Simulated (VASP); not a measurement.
**Zn3GeO: single point with PBE**

Zn3GeO:

```
Zn Ge O
1.0
     4.23011    0.00000    0.00000
     0.00000    4.23011    0.00000
     0.00000    0.00000    4.23011
Zn Ge O
3 1 1
Cartesian
  2.1151 2.1151 0.0000
  2.1151 0.0000 2.1151
  0.0000 2.1151 2.1151
  0.0000 0.0000 0.0000
  2.1151 2.1151 2.1151
```

The cell was generated, and may not be a known phase.

```yaml
Program: VASP 6.6.1
Task: single point
Functional: PBE
Potentials_or_basis: VASP PAW PBE potentials, release 64 (Zn, Ge_d, O)
Cutoff: 520 eV
k_mesh: 10 × 10 × 10
Occupations: gaussian, width 0.1 eV
Spin: no spin polarisation
```

```json
{
  "Pressure": "0.3 GPa",
  "Band gap on the k mesh": "zero (bands 28 and 29 overlap by 1.28 eV)"
}
```

Levels at points of the mesh, in eV from the Fermi level:
```tsv
k point	band 24	band 25	band 26	band 27	band 28	band 29	band 30	band 31	band 32	band 33
(0.00, 0.00, 0.00)	-6.19	-6.19	-0.68	-0.48	-0.48	-0.48	-0.05	-0.05	6.75	6.75
(0.50, 0.00, 0.00)	-5.40	-4.98	-4.49	-0.05	-0.05	1.12	1.97	2.60	3.86	3.86
(0.50, 0.50, 0.00)	-6.08	-4.94	-2.06	-1.53	-1.53	1.35	1.82	3.37	3.37	4.95
(0.50, 0.50, 0.50)	-5.07	-5.07	-3.59	-3.59	-3.59	1.50	1.50	1.50	3.75	8.94
```

Run time: 82 s on 1 thread of Intel Xeon 8259CL, on a shared host, peak memory 0.27 GiB.
